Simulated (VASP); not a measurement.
Set up this calculation in VASP 6.6.1, as the native input.

```
Task                   : single point
Functional             : PBE
Potentials or basis    : VASP PAW PBE potentials, release 64 (Si, B, Br)
Cutoff                 : 500 eV
k mesh                 : 6 × 6 × 2
Occupations            : gaussian, width 0.1 eV
Spin                   : no spin polarisation
Dipole correction      : no
Further INCAR settings : ALGO = Normal; EDIFF = 1e-06; NBANDS = 26
```

The structure of Si4BBr2 lies in POSCAR:

```
Si4BBr2
1.0
    3.6347773303      0.0000000000      0.0000000000
   -1.8173886652      3.1478095052      0.0000000000
    0.0000000000      0.0000000000     13.5770241113
Si B Br
4 1 2
Direct
    0.3333333333      0.6666666667      0.5701945275
    0.6666666667      0.3333333333      0.4298054725
    0.3333333333      0.6666666667      0.0266222653
    0.6666666667      0.3333333333      0.9733777347
    0.0000000000      0.0000000000      0.5000000000
    0.6666666667      0.3333333333      0.2636673944
    0.3333333333      0.6666666667      0.7363326056
```

The cell was generated, and may not be a known phase.

One way to write it, as run:

INCAR

```
SYSTEM = Si4BBr2
PREC     = Accurate       ! precision mode
ENCUT    = 500            ! plane-wave cutoff, eV
EDIFF    = 1E-6           ! SCF threshold, eV
ISMEAR   = 0              ! smearing method
SIGMA    = 0.1            ! smearing width, eV
LREAL    = .FALSE.        ! projectors in reciprocal space
LASPH    = .TRUE.         ! aspherical terms in the spheres
NELM     = 120            ! most SCF steps
ALGO     = Normal         ! electronic algorithm
ISIF     = 2              ! what is computed and relaxed
LWAVE    = .FALSE.        ! write WAVECAR
LCHARG   = .FALSE.        ! write CHGCAR
GGA      = PE             ! functional
NBANDS   = 26             ! bands
GGA_COMPAT= .FALSE.
```

KPOINTS

```
Automatic mesh
0
G
  6 6 2
  0 0 0
```

Potentials or basis: VASP PAW PBE potentials, release 64 (Si, B, Br).

The run is started by

```sh
$ cat potpaw_PBE.64/Si/POTCAR potpaw_PBE.64/B/POTCAR potpaw_PBE.64/Br/POTCAR > POTCAR
$ mpirun -np 1 vasp_std > vasp.out
```

Results of the run:

```
Pressure               : 0.2 GPa
Largest force          : 0.017 eV/Å
Band gap on the k mesh : zero (an odd number of electrons rules out a gap without spin polarisation)
```

Caveat: an odd number of electrons without spin polarisation forces a metal; a magnetic or distorted state may lie lower.

Run time: 100 s on 1 thread of Intel Xeon 8481C, on a shared host, peak memory 0.27 GiB.
